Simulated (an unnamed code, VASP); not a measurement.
**TiMoSe4 in VASP and in the unnamed code**

```
Ti Mo Se
1.0
     0.00000    3.92310    3.92310
     3.92310    0.00000    3.92310
     3.92310    3.92310    0.00000
Ti Mo Se
1 1 4
Direct
  0.00000 0.00000 0.00000
  0.25000 0.25000 0.25000
  0.62492 0.62492 0.12523
  0.62492 0.62492 0.62492
  0.62492 0.12523 0.62492
  0.12523 0.62492 0.62492
```

Change from the starting cell: species swapped into the LaYAl4 type (F-43m, No. 216).

Alike in both runs: functional PBE; k mesh 4 × 4 × 4; occupations gaussian, width 0.1 eV; collinear spin.

The unnamed code relaxed the structure, and its values are those at the end. VASP's run is a single point on that final structure, the one shown.

```csv
,VASP,unnamed code
version,VASP 6.6.1,unnamed code
potentials or method,"VASP PAW PBE potentials, release 64 (Ti_sv, Mo_sv, Se)","scalar-relativistic, plane waves, PAW"
plane-wave cutoff (eV),500,420
valence electrons in the cell,50,90
```

|  | VASP | unnamed code | unnamed code less VASP |
| --- | --- | --- | --- |
| gap on the k mesh at the Fermi level (eV) | none | none | - |
| pressure (GPa) | 0.1 | 0.0 | -0.05 |
| net moment per atom (μB) | 0.14 | 0.15 | +0.002 |
| size of the moment on the site where the two differ most (μB) | 1.11 | 1.23 | +0.117 |

Site moments also hang on the region over which each program counts them. A gap of «none» marks a metal or a gap that the smearing closes. With one functional, cell and mesh, what is left measures potentials, basis and numerics. VASP's potentials hold 50 valence electrons a cell and the unnamed code's 90, so a difference there can come from the potentials and not from the codes. The unnamed code's warnings: seeded moment not kept.

How long it took:

- unnamed code: 171 s of wall time on 1 thread of an Intel Xeon Platinum 8259CL (Skylake/Cascade Lake), started by `dft run input.yaml --threads 1 --pin off --max-ram 2560MiB --backend cpu --events-out ev --progress --plain --runs-dir out`.

Each run was timed once on a host shared with other jobs, which can slow it. The unnamed code's time covers its whole relaxation, of 7 steps. The unnamed code was a development build.
